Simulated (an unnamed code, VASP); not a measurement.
BiOs in VASP and in the unnamed code

```
Os Bi
1.0
     0.00000    3.02533    3.02533
     3.02533    0.00000    3.02533
     3.02533    3.02533    0.00000
Os Bi
1 1
Cartesian
  0.0000 0.0000 0.0000
  1.5127 1.5927 1.5127
```

Alike in both runs: task single point; functional PBEsol; k mesh 10 × 10 × 10; occupations gaussian, width 0.05 eV; no spin polarisation.

|  | VASP | unnamed code |
| --- | --- | --- |
| version | VASP 6.6.1 | unnamed code |
| potentials or method | VASP PAW PBE potentials, release 64 (Os, Bi_d) | scalar-relativistic, plane waves, PAW |
| plane-wave cutoff (eV) | 520 | 420 |
| valence electrons in the cell | 23 | 31 |

```csv
,VASP,unnamed code,unnamed code less VASP
gap on the k mesh at the Fermi level (eV),none,none,-
pressure (GPa),0.5,0.3,-0.17
"traceless stress, the component that is largest in VASP (GPa)",-4.01,-3.96,+0.056
rms of the force components (eV/Å),0.573,0.565,-0.0074
```

VASP's potentials were made for PBE, not for PBEsol. Atom by atom the forces differ by 0.007 eV/Å (rms over components). A gap of «none» marks a metal or a gap that the smearing closes. VASP's potentials hold 23 valence electrons a cell and the unnamed code's 31, so a difference there can come from the potentials and not from the codes.

Spin-orbit coupling is off throughout.

Run times:

- unnamed code: 4.2 s of wall time on 4 threads (processor not recorded), started by `dft run input.yaml --threads 4 --pin off --max-ram 4096MiB --backend cpu --events-out ev --progress --plain --runs-dir out`.

Each time is that of a single run on a shared host, so it is rough. A run may also have computed things that aren't shown. The unnamed code was a development build. These times show the scale of the cost.
